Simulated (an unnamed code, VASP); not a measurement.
## One calculation of Au, two programs

```xyz
1
Lattice="-1.5647 1.5647 1.5647 1.5647 -1.5647 1.5647 1.5647 1.5647 -1.5647" Properties=species:S:1:pos:R:3 pbc="T T T"
Au    0.0000    0.0000    0.0000
```

Alike in both runs: task relaxation of cell and atoms; functional r2SCAN; k mesh 8 × 8 × 8; occupations gaussian, width 0.1 eV; no spin polarisation.

|  | VASP | unnamed code |
| --- | --- | --- |
| version | VASP 6.6.1 | unnamed code |
| potentials or method | VASP PAW PBE potentials, release 64 (Au), cutoff 550 eV | scalar-relativistic, plane waves, PAW |
| valence electrons in the cell | 11 | 19 |

```csv
,VASP,unnamed code,unnamed code less VASP
"gap on the k mesh at the Fermi level, each at its own relaxed structure (eV)",none,none,-
relaxed volume (Å³/atom),17.62,17.61,-0.013
relaxed cell length with the largest relative difference (Å),2.840,2.839,-0.0007
```

VASP's potentials were made for PBE, not for r2SCAN. A gap of «none» marks a metal or a gap that the smearing closes. VASP's potentials hold 11 valence electrons a cell and the unnamed code's 19, so a difference there can come from the potentials and not from the codes.

Neither program's run includes spin-orbit coupling. Noted on VASP's run: the volume moved by over 15 %.

Run times:

|  | VASP | unnamed code |
| --- | --- | --- |
| wall time | not given | 3.8 s |
| run on | 1 core | 1 thread |
| processor | Intel Xeon 6975P-C (Granite Rapids) | Intel Xeon Platinum 8488C (Sapphire Rapids) |
| launch command | `mpirun -np 1 vasp_std > vasp.out` | `dft run input.yaml --threads 1 --pin off --max-ram 2560MiB --backend cpu --events-out ev --progress --plain --runs-dir out` |

Each run was timed once on a shared host, so it is rough. The unnamed code's time covers its whole relaxation, of 4 steps. The unnamed code was a development build. These times show the scale of the cost.
